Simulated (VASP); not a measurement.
NbC:

```
CELL_PARAMETERS angstrom
0.00000 2.25405 2.25405
2.25405 0.00000 2.25405
2.25405 2.25405 0.00000
ATOMIC_POSITIONS crystal
Nb 0.00000 0.00000 0.00000
C 0.50000 0.50000 0.50000
```

Base run:

| Property | Result |
| --- | --- |
| Program | VASP 6.6.1 |
| Functional | PBE |
| Potentials or basis | VASP PAW PBE potentials, release 64 (Nb_sv, C) |
| Cutoff | 600 eV |
| k mesh | 10 × 10 × 10 |
| Occupations | gaussian, width 0.1 eV |
| Spin | no spin polarisation |

Its results: band gap on the k mesh zero (an odd number of electrons rules out a gap without spin polarisation); pressure -5.2 GPa.

Q: The run is repeated on the same cell with these changes: k mesh from 10 × 10 × 10, through Γ to 4 × 4 × 4, shifted; further incar settings from ALGO = Normal; EDIFF = 1e-06; NBANDS = 16 to ALGO = Normal; EDIFF = 1e-06; NBANDS = 16; ISYM = 0. What comes out?

A: Band gap on the k mesh zero (an odd number of electrons rules out a gap without spin polarisation); pressure -4.4 GPa.

Caveats: some runs use coarse meshes; an odd number of electrons without spin polarisation forces a metal; a magnetic or distorted state may lie lower; the cell stands under tension (at least some runs).

Of two timed runs behind this (PBE single point; inputs of 2 atoms), the shorter needed 46 s of wall time and the longer 2.1 min, on one MPI rank of Intel Xeon 8259CL. Launch command: `mpirun -np 1 vasp_std > vasp.out`. The hosts were shared with other jobs, which can slow a run.
